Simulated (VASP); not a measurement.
Runs of VASP 6.6.1 on AlCo. The structure is that of space group P4/mmm (No. 123), or close to it. The cells are those of the table. 

| cell | further INCAR settings | gap on the mesh (eV) | pressure (GPa) |
| --- | --- | --- | --- |
| a = 3.258, b = 3.258, c = 2.118 Å, 2 atoms | ALGO = Fast; EDIFF = 1e-06; NBANDS = 13 | none | (a) |
| a = 2.466, b = 2.466, c = 3.699 Å, 2 atoms | ALGO = Fast; EDIFF = 1e-07; NBANDS = 13 | none | 9.0 |
| a = 2.586, b = 2.586, c = 3.362 Å, 2 atoms | ALGO = Fast; EDIFF = 1e-06; NBANDS = 13 | none | 4.8 |
| a = 2.734, b = 2.734, c = 3.008 Å, 2 atoms | ALGO = Fast; EDIFF = 1e-06; NBANDS = 13 | none | 0.9 |

Alike in all rows: task single point; level PBEsol; potentials or basis VASP PAW PBE potentials, release 64 (Al, Co); no spin polarisation; k mesh 24 × 24 × 24; cutoff (eV) 520; smearing gaussian 0.15 eV.

Fill in the values left out.

(a) 33.6.

Caveats: the PAW data sets were made with another functional, which shifts forces and pressure a little; the run has no spin polarisation; the stress differs along the axes, from -10 to 121 GPa (at least some runs); the stress differs along the axes, from -18 to 23 GPa (at least some runs); the stress differs along the axes, from -10 to 12 GPa (at least some runs); the stress differs along the axes, from -7 to 5 GPa (at least some runs).

A gap of «none» marks levels without a gap at the run's occupations.

Time and hardware: 4 timed runs behind this (PBEsol single point; inputs of 2 atoms) took 2 to 3 min of wall time each, on one MPI rank of AMD EPYC 9R45 (Zen 5). Launch command: `mpirun -np 1 vasp_std > vasp.out`. The hosts were shared with other jobs.
